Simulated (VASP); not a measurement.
Write the native input for VASP 6.6.1 that does the following.

| Property | Result |
| --- | --- |
| Task | single point |
| Functional | PBEsol |
| Potentials or basis | VASP PAW PBE potentials, release 64 (Al, N) |
| Cutoff | 600 eV |
| k mesh | 9 × 9 × 4 |
| Occupations | gaussian, width 0.01 eV |
| Spin | non-collinear spin, zero start, spin-orbit coupling |
| Starting moments | [[0.0, 0.0, 0.0], [0.0, 0.0, 0.0], [0.0, 0.0, 0.0], [0.0, 0.0, 0.0]] μB |
| Dipole correction | no |
| Further INCAR settings | ALGO = Normal; EDIFF = 1e-06; NBANDS = 30 |

The structure of AlN lies in POSCAR:

```
AlN
1.0
    3.0824492512      0.0000000000      0.0000000000
   -1.5412246256      2.6694793574      0.0000000000
    0.0000000000      0.0000000000      4.9332491007
Al N
2 2
Direct
    0.3333333333      0.6666666667     -0.0000899412
    0.6666666667      0.3333333333      0.4999100588
    0.3333333333      0.6666666667      0.3820899412
    0.6666666667      0.3333333333      0.8820899412
```

These files were run (other wordings do the same):

INCAR

```
PREC = Accurate
ENCUT = 600
EDIFF = 1E-6
ISMEAR = 0
SIGMA = 0.01
LREAL = False
LASPH = True
NELM = 200
ALGO = Normal
ISIF = 2
LWAVE = False
LCHARG = True
MAGMOM = 0 0 0 0 0 0 0 0 0 0 0 0
LORBIT = 11
LSORBIT = True
GGA_COMPAT = False
LORBMOM = True
GGA = PS
LVHAR = True
NBANDS = 30
```

KPOINTS

```
regular mesh
0
Gamma
  9 9 4
```

Potentials or basis: VASP PAW PBE potentials, release 64 (Al, N).

The run is started by

```sh
$ cat potpaw_PBE.64/Al/POTCAR potpaw_PBE.64/N/POTCAR > POTCAR
$ mpirun -np 1 vasp_ncl > vasp.out
```

Results of the run:

* Pressure: 6.4 GPa
* Net moment: 0.00 μB per cell
* Valence electrons inside the program's atomic spheres: Al 0.83; N 3.86

Caveat: the cell stands under pressure; the PAW data sets were made with another functional, which shifts forces and pressure a little.

Wall time 3.3 min on 1 thread of AMD EPYC 7R13 Processor (Zen 3), on a shared host, peak memory 0.31 GiB.
